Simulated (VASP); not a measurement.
Input of a VASP 6.6.1 run:

INCAR

```
SYSTEM = NaWO3
PREC = Accurate ; ENCUT = 600
EDIFF = 1E-6 ; ISMEAR = 0
SIGMA = 0.05 ; LREAL = .FALSE.
LASPH = .TRUE. ; NELM = 200
ALGO = Normal ; ISIF = 2
LWAVE = .FALSE. ; LCHARG = .TRUE.
ISPIN = 2 ; MAGMOM = 0 0.09 0.01 0.01 0.01
LORBIT = 11 ; LMAXMIX = 4
LDAU = .TRUE. ; LDAUTYPE = 2
LDAUL = -1 2 -1 ; LDAUU = 0 1 0
LDAUJ = 0 0 0 ; LDAUPRINT = 1
GGA = CA ; LELF = .TRUE.
LVHAR = .TRUE. ; NBANDS = 32
GGA_COMPAT = .FALSE.
```

Contents of KPOINTS:

```
regular mesh
0
G
  5 5 5
  0 0 0
```

Contents of POSCAR:

```
NaWO3
1.0
    3.8499971900      0.0000000000      0.0000000000
    0.0000000000      3.8499971900      0.0000000000
    0.0000000000      0.0000000000      3.8499971900
Na W O
1 1 3
Direct
    0.0000000000      0.0000000000      0.0000000000
    0.5000000000      0.5000000000      0.5000000000
    0.0000000000      0.5000000000      0.5000000000
    0.5000000000      0.5000000000      0.0000000000
    0.5000000000      0.0000000000      0.5000000000
```

Potentials or basis: VASP PAW LDA potentials, release 64 (Na_pv, W_sv, O).

The run is started by

```bash
$ cat potpaw_LDA.64/Na_pv/POTCAR potpaw_LDA.64/W_sv/POTCAR potpaw_LDA.64/O/POTCAR > POTCAR
$ mpirun -np 1 vasp_std > vasp.out
```

(1) Estimate the net moment.

(2) Predict the pressure.

Results:

(1) 0.19 μB per cell.

(2) 2.5 GPa.

The LDA+U single point behind this (5 atoms in its input) took 28 s (wall time) on one MPI rank of Intel Xeon (Emerald Rapids). The host was shared with other jobs, which can slow a run.
